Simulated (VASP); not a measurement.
Input of a VASP 6.6.1 run:

The input INCAR:

```
  ALGO = Normal
  DIPOL = 0.5 0.5 0.336
  EDIFF = 1E-6
  ENCUT = 520
  GGA = PE
  GGA_COMPAT = F
  IDIPOL = 3
  ISIF = 2
  ISMEAR = 0
  LASPH = T
  LCHARG = F
  LDIPOL = T
  LREAL = F
  LWAVE = F
  NBANDS = 16
  NELM = 120
  NELMDL = -8
  PREC = Accurate
  SIGMA = 0.1
```

KPOINTS

```
k-points
0
Gamma
  9 7 1
```

The input POSCAR:

```
Al4C
1.0
    2.8567582919      0.0000000000      0.0000000000
    0.0000000000      4.0400663209      0.0000000000
    0.0000000000      0.0000000000     19.7432786534
Al C
4 1
Direct
    0.5000000000      0.5000000000      0.2026005949
    0.0000000000      0.0000000000      0.2749482111
    0.5000000000      0.5000000000      0.3495466412
    0.0000000000      0.0000000000      0.4175232897
    0.5000000000      0.3000000000      0.4377377606
```

Potentials or basis: VASP PAW PBE potentials, release 64 (Al, C).

Launch:

```bash
$ cat potpaw_PBE.64/Al/POTCAR potpaw_PBE.64/C/POTCAR > POTCAR
$ mpirun -np 1 vasp_std > vasp.out
```

Task: Predict the band gap on the k mesh.

Result: Zero (band 8 reaches -0.15 eV, above the bottom of band 9 at -1.52 eV).

Task: Estimate the largest force.

Result: 0.837 eV/Å.

Forces in eV/Å, atoms in the order of the input:
```
Al   0.000 -0.022  0.393
Al   0.000 -0.366 -0.323
Al   0.000  0.426 -0.721
Al   0.000 -0.375  0.612
C    0.000  0.338  0.039
```

Cost: the PBE single point behind this (5 atoms in its input) took 74 s of wall time on one MPI rank of Intel Xeon 6975P-C (Granite Rapids). The host was shared with other jobs, which can slow a run.
